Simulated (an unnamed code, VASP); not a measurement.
# BeCd3O4 in VASP and in the unnamed code

```xyz
8
Lattice="4.7764 -0.0002 -0.0002 -0.0002 4.7787 0.0000 -0.0002 -0.0001 4.7774" Properties=species:S:1:pos:R:3 pbc="T T T"
Be   -0.0001    0.0000    0.0000
Cd   -0.0002    2.3892    2.3886
Cd    2.3881    2.3892   -0.0003
Cd    2.3882   -0.0003    2.3885
O     3.7970    3.7987    0.9794
O     3.7969    0.9797    3.7978
O     0.9790    3.7988    3.7979
O     0.9793    0.9800    0.9796
```

Change from the starting cell: cell x1, atoms moved at random (sigma 0.15 Å) and cell strained at random (1.5 %), then relaxed without symmetry.

Alike in both runs: functional PBE; k mesh 4 × 4 × 4; occupations gaussian, width 0.2 eV; no spin polarisation.

The unnamed code relaxed the structure, and its values are those at the end. VASP's run is a single point on that final structure, the one shown.

```csv
,VASP,unnamed code
version,VASP 6.6.1,unnamed code
potentials or method,"VASP PAW PBE potentials, release 64 (Be, Cd_sv_GW, O)","scalar-relativistic, plane waves, PAW"
plane-wave cutoff (eV),700,420
valence electrons in the cell,86,86
```

```tsv
	VASP	unnamed code	unnamed code less VASP
gap on the k mesh at the Fermi level (eV)	none	none	-
pressure (GPa)	-0.1	0.0	+0.08
```

A gap of «none» marks a metal or a gap that the smearing closes. The functional is the same, so the differences come from potentials, cutoffs and numerics.

Cost of the runs:

- unnamed code: 152 s of wall time on 1 thread of an Arm Neoverse V2, started by `dft run input.yaml --threads 1 --pin off --max-ram 2048MiB --backend cpu --events-out ev --progress --plain --runs-dir out`.

Each run was timed once on a shared host, so it is rough. The unnamed code's time covers its whole relaxation, of 8 steps. The unnamed code was a development build.
